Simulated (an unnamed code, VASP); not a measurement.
**Ti2Al: VASP beside the unnamed code**

Contents of INCAR:

```
SYSTEM = Ti2Al
ALGO = Fast
EDIFF = 1E-7
EDIFFG = -0.04
ENCUT = 600
GGA = PE
IBRION = 2
ISIF = 3
ISMEAR = 0
LASPH = .TRUE.
LCHARG = .FALSE.
LREAL = .FALSE.
LWAVE = .FALSE.
NELM = 60
NSW = 90
PREC = Accurate
SIGMA = 0.1
```

KPOINTS

```
k-points
0
G
  6 6 4
  0 0 0
```

Contents of POSCAR:

```
Ti2Al
1.0
    2.7351086300      0.0000000000      0.0000000000
    0.0000000000      2.7351086300      0.0000000000
    0.0000000000      0.0000000000      5.2256469500
Ti Al
2 1
Direct
    0.5000000000      0.5000000000      0.2700000100
    0.5000000000      0.5000000000      0.7299999900
    0.0000000000      0.0000000000      0.0000000000
```

Input for the unnamed code:

```yaml
crystal:
  lattice:
    - [2.73510863, 0.0, 0.0]
    - [0.0, 2.73510863, 0.0]
    - [0.0, 0.0, 5.22564695]
  atoms:
    - { symbol: Ti, position: [0.5, 0.5, 0.27000001] }
    - { symbol: Ti, position: [0.5, 0.5, 0.72999999] }
    - { symbol: Al, position: [0.0, 0.0, 0.0] }
basis:
  ecutwfc: 420
kpoints:
  mp_grid: { grid: [6, 6, 4] }
hamiltonian:
  xc: pbe
scf:
  occupations: { method: gaussian, width: 0.1 }
  lower_state_search: "off"
output:
  forces: true
  stress: true
  eigenvalues: true
relax:
  adjacent_minimum: "off"
  f_tol: 0.04
  max_steps: 70
  cell: { stress_tol: 0.4 }
```

Change from the starting cell: species swapped into the FeSi2 type (P4/mmm, No. 123).

Alike in both runs: task relaxation of cell and atoms; functional PBE; k mesh 6 × 6 × 4; occupations gaussian, width 0.1 eV; no spin polarisation.

|  | VASP | unnamed code |
| --- | --- | --- |
| version | VASP 6.6.1 | unnamed code |
| potentials or method | VASP PAW PBE potentials, release 64 (Ti_sv, Al), cutoff 600 eV | scalar-relativistic, plane waves, PAW |
| valence electrons in the cell | 27 | 27 |

|  | VASP | unnamed code | unnamed code less VASP |
| --- | --- | --- | --- |
| gap on the k mesh at the Fermi level, each at its own relaxed structure (eV) | none | none | - |
| relaxed volume (Å³/atom) | 17.38 | 17.45 | +0.071 |
| relaxed cell length with the largest relative difference (Å) | 6.709 | 6.744 | +0.0349 |

A gap of «none» marks a metal or a gap that the smearing closes.

The k mesh is coarse, so the values compare programs but aren't converged. Noted on VASP's run: the volume moved by over 15 %.

Cost of the runs:

|  | VASP | unnamed code |
| --- | --- | --- |
| wall time | not given | 41 s |
| run on | 1 core | 1 thread |
| processor | Intel Xeon 6975P-C (Granite Rapids) | Intel Xeon at 2.5 GHz (Skylake/Cascade Lake) |
| launch command | `mpirun -np 1 vasp_std > vasp.out` | `dft run input.yaml --threads 1 --pin off --max-ram 2560MiB --backend cpu --events-out ev --progress --plain --runs-dir out` |

Each time is that of a single run on a host shared with other jobs, which can slow it. The unnamed code's time covers its whole relaxation, of 11 steps. The unnamed code was a development build.
